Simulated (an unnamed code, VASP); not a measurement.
## One calculation of Mg3CdSe4, two programs

```
CELL_PARAMETERS angstrom
5.72884 0.00000 0.00000
0.00000 5.72884 0.00000
0.00000 0.00000 5.72884
ATOMIC_POSITIONS crystal
Mg 0.00000 0.50000 0.50000
Mg 0.50000 0.00000 0.50000
Mg 0.50000 0.50000 0.00000
Cd 0.00000 0.00000 0.00000
Se 0.25000 0.25000 0.75000
Se 0.25000 0.75000 0.25000
Se 0.75000 0.25000 0.25000
Se 0.75000 0.75000 0.75000
```

Alike in both runs: task relaxation of cell and atoms; functional PBE; k mesh 4 × 4 × 4; occupations gaussian, width 0.1 eV; no spin polarisation.

```csv
,VASP,unnamed code
version,VASP 6.6.1,unnamed code
potentials or method,"VASP PAW PBE potentials, release 64 (Mg, Cd, Se), cutoff 600 eV","scalar-relativistic, plane waves, PAW"
valence electrons in the cell,42,114
```

```tsv
	VASP	unnamed code	unnamed code less VASP
gap on the k mesh at the Fermi level, each at its own relaxed structure (eV)	1.93	1.94	+0.018
relaxed volume (Å³/atom)	27.61	27.50	-0.111
relaxed cell length with the largest relative difference (Å)	6.045	6.037	-0.0081
```

VASP's potentials hold 42 valence electrons a cell and the unnamed code's 114, so a difference there can come from the potentials and not from the codes.

Noted on VASP's run: the volume moved by over 15 %.

Time and hardware:

- unnamed code: 139 s of wall time on 1 thread of an Intel Xeon at 2.5 GHz (Skylake/Cascade Lake), started by `dft run input.yaml --threads 1 --pin off --max-ram 2560MiB --backend cpu --events-out ev --progress --plain --runs-dir out`.

Each run was timed once on a host shared with other jobs, which can slow it. The unnamed code's time covers its whole relaxation, of 4 steps. The unnamed code was a development build. These times show the scale of the cost.
